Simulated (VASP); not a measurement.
Runs of VASP 6.6.1 on Pd. The structure is that of space group P6/mmm (No. 191), or close to it. The cells are those of the table. This isn't the form of Pd at room conditions, which is fcc.

```tsv
spin	cell	k mesh	cutoff (eV)	smearing	gap on the mesh (eV)	pressure (GPa)	moment (μB)
off	a = 4.548, b = 4.548, c = 2.707 Å, angles 90.0, 90.0, 120.0°, 3 atoms	8 × 8 × 12	520	fermi-dirac 0.1 eV	none	-0.3	-
collinear	a = 4.489, b = 4.489, c = 2.662 Å, angles 90.0, 90.0, 120.0°, 3 atoms	9 × 9 × 13	500	fermi-dirac 0.05 eV	none	6.3	0.34
off	a = 4.487, b = 4.487, c = 2.670 Å, angles 90.0, 90.0, 120.0°, 3 atoms	9 × 9 × 13	520	fermi-dirac 0.1 eV	none	6.1	-
off	a = 4.608, b = 4.608, c = 2.742 Å, angles 90.0, 90.0, 120.0°, 3 atoms	9 × 9 × 13	520	fermi-dirac 0.1 eV	none	(b)	-
collinear	a = 4.726, b = 4.726, c = 2.803 Å, angles 90.0, 90.0, 120.0°, 3 atoms	9 × 9 × 13	500	fermi-dirac 0.05 eV	none	-11.4	(a)
```

Alike in all rows: task single point; level RPBE; potentials or basis VASP PAW PBE potentials, release 64 (Pd).

**Question.** Fill in the values left out.

**Answer.** (a) 0.69; (b) -5.0.

Caveats: the PAW data sets were made with another functional, which shifts forces and pressure a little; the cell stands under pressure (at least some runs); a moment this small can come from the mesh or the smearing (at least some runs); the cell stands under tension (at least some runs).

A k mesh can miss the band edges, and the runs leave out spin-orbit coupling on Pd.

A gap of «none» marks levels without a gap at the run's occupations.

Run times: 5 timed runs behind this (RPBE single point; inputs of 3 atoms) needed 22 s to 5 min of wall time each (median 32 s), on one MPI rank of Intel Xeon 6975P-C (Granite Rapids) or virtual AMD Turin. Launch command: `mpirun -np 1 vasp_std > vasp.out`. The hosts were shared with other jobs, which can slow a run.
